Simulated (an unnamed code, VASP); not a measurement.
## Si12O25 in VASP and in the unnamed code

```
Si O
1.0
    -2.51041    4.34816    5.50927
     5.02082    0.00000    5.50927
     5.02082    8.69631    0.00000
Si O
12 25
Direct
  0.40264 0.89536 0.06610
  0.90388 0.44496 0.28184
  0.99398 0.00558 0.27602
  0.50909 0.49533 0.01833
  0.09147 0.58008 0.45966
  0.60288 0.06115 0.20389
  0.41034 0.94237 0.53321
  0.91127 0.43178 0.79225
  0.00507 0.00860 0.76188
  0.50950 0.52641 0.49268
  0.10957 0.57613 0.94709
  0.61836 0.10555 0.67369
  0.05356 0.49085 0.34654
  0.57262 0.95810 0.09539
  0.05332 0.81861 0.40779
  0.58085 0.29309 0.13232
  0.18841 0.01500 0.13901
  0.67744 0.56238 0.33843
  0.31816 0.49006 0.47069
  0.82143 0.96933 0.22955
  0.42890 0.65963 0.11260
  0.92223 0.20819 0.32712
  0.43455 0.03124 0.35790
  0.95706 0.52375 0.10574
  0.07912 0.47691 0.83754
  0.57635 0.99462 0.57683
  0.06713 0.81289 0.88559
  0.61973 0.33369 0.59598
  0.19047 0.03602 0.61863
  0.69477 0.53399 0.87820
  0.33273 0.48739 0.96211
  0.82469 0.98849 0.71433
  0.44368 0.70599 0.56902
  0.93353 0.19642 0.83052
  0.42376 0.92951 0.89000
  0.93850 0.52357 0.61742
  0.42957 0.13714 0.81782
```

Alike in both runs: task single point; functional PBE0; k mesh 1 × 1 × 1; occupations fermi-dirac, width 0.01 eV; no spin polarisation.

|  | VASP | unnamed code |
| --- | --- | --- |
| version | VASP 6.6.1 | unnamed code |
| potentials or method | VASP PAW PBE potentials, release 64 (Si, O) | plane-wave PAW DFT |
| plane-wave cutoff (eV) | 520 | 420 |
| valence electrons in the cell | 198 | 198 |

The unnamed code gave:

- gap on the k mesh at the Fermi level (eV): 7.69
- rms of the force components (eV/Å): 0.218

**Question.** Estimate VASP's values.

**Answer.** gap on the k mesh at the Fermi level (eV): 7.74; rms of the force components (eV/Å): 0.200.

Cost of the runs:

|  | VASP | unnamed code |
| --- | --- | --- |
| wall time | not given | 12 s |
| run on | 1 core | 8 threads |
| processor | virtual AMD Turin | Arm Neoverse V2 |
| launch command | `mpirun -np 1 vasp_gam > vasp.out` | `dft run input.yaml --threads 8 --pin off --max-ram 18841MiB --backend cpu --events-out ev --progress --plain --runs-dir out` |

Each time is that of a single run on a host shared with other jobs, which can slow it. A time includes anything else that the run computed. The unnamed code was a development build. These times show the scale of the cost.
